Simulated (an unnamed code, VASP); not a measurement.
**One calculation of BiSCl, two programs**

```
Bi S Cl
1.0
     4.03776    0.00000    0.00000
    -2.01888    3.49680    0.00000
     0.00000    0.00000   29.82202
Bi S Cl
1 1 1
Direct
  0.00000 0.00000 0.30562
  0.33333 0.66667 0.35303
  0.66667 0.33333 0.24672
```

Alike in both runs: task single point; functional PBEsol; k mesh 6 × 6 × 1; occupations fermi-dirac, width 0.5 eV; no spin polarisation.

|  | VASP | unnamed code |
| --- | --- | --- |
| version | VASP 6.6.1 | unnamed code |
| potentials or method | VASP PAW PBE potentials, release 64 (Bi_d, S, Cl) | plane waves |
| plane-wave cutoff (eV) | 400 | 420 |
| valence electrons in the cell | 28 | 28 |

The unnamed code gave:

| Quantity | Value |
| --- | --- |
| rms of the force components (eV/Å) | 0.054 |

Which values does VASP return?

rms of the force components (eV/Å): 0.052.

VASP's potentials were made for PBE, not for PBEsol. Atom by atom the forces differ by 0.003 eV/Å (rms over components).

Neither program's run includes spin-orbit coupling.

How long it took:

- unnamed code: 3.4 s of wall time on 4 threads of an Arm Neoverse N1, started by `dft run input.yaml --threads 4 --pin off --max-ram 4608MiB --backend cpu --events-out ev --progress --plain --runs-dir out`.

Each time is that of a single run on a host shared with other jobs, which can slow it. A run may also have computed things that aren't shown. The unnamed code was a development build.
